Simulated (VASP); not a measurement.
Set up this calculation in VASP 6.6.1, as the native input.

| Item | Value |
| --- | --- |
| Task | single point |
| Functional | PBEsol |
| Potentials or basis | VASP PAW PBE potentials, release 64 (S) |
| Cutoff | 500 eV |
| k mesh | 12 × 12 × 12 |
| Occupations | gaussian, width 0.1 eV |
| Spin | no spin polarisation |
| Dipole correction | no |
| Further INCAR settings | ALGO = Normal; EDIFF = 1e-06; NBANDS = 9 |

The structure of S lies in POSCAR:

```
S
1.0
    1.6783984045      0.9690237707      0.8864967077
   -1.6783984045      0.9690237707      0.8864967077
    0.0000000000     -1.9380475413      0.8864967077
S
1
Direct
    0.0000000000      0.0000000000      0.0000000000
```

The input as run:

INCAR

```
PREC     = Accurate       # precision mode
ENCUT    = 500            # plane-wave cutoff, eV
EDIFF    = 1E-6           # SCF threshold, eV
ISMEAR   = 0              # smearing method
SIGMA    = 0.1            # smearing width, eV
LREAL    = False          # projectors in reciprocal space
LASPH    = True           # aspherical terms in the spheres
NELM     = 120            # most SCF steps
ALGO     = Normal         # electronic algorithm
ISIF     = 2              # what is computed and relaxed
LWAVE    = False          # write WAVECAR
LCHARG   = True           # write CHGCAR
GGA      = PS             # functional
LELF     = True           # ELF
LVHAR    = True         
NBANDS   = 9              # bands
GGA_COMPAT= False
```

KPOINTS

```
Automatic mesh
0
Gamma
  12 12 12
```

Potentials or basis: VASP PAW PBE potentials, release 64 (S).

The run is started by

```bash
$ cat potpaw_PBE.64/S/POTCAR > POTCAR
$ mpirun -np 1 vasp_std > vasp.out
```

Results of the run:

```json
{
 "Pressure": "160.3 GPa",
 "Band gap on the k mesh": "zero (bands 3 and 4 overlap by 14.14 eV)"
}
```

Caveat: the cell stands under pressure; the PAW data sets were made with another functional, which shifts forces and pressure a little.

It took 2.5 s on 1 thread of Intel Xeon 8481C, on a shared host, peak memory 0.12 GiB.
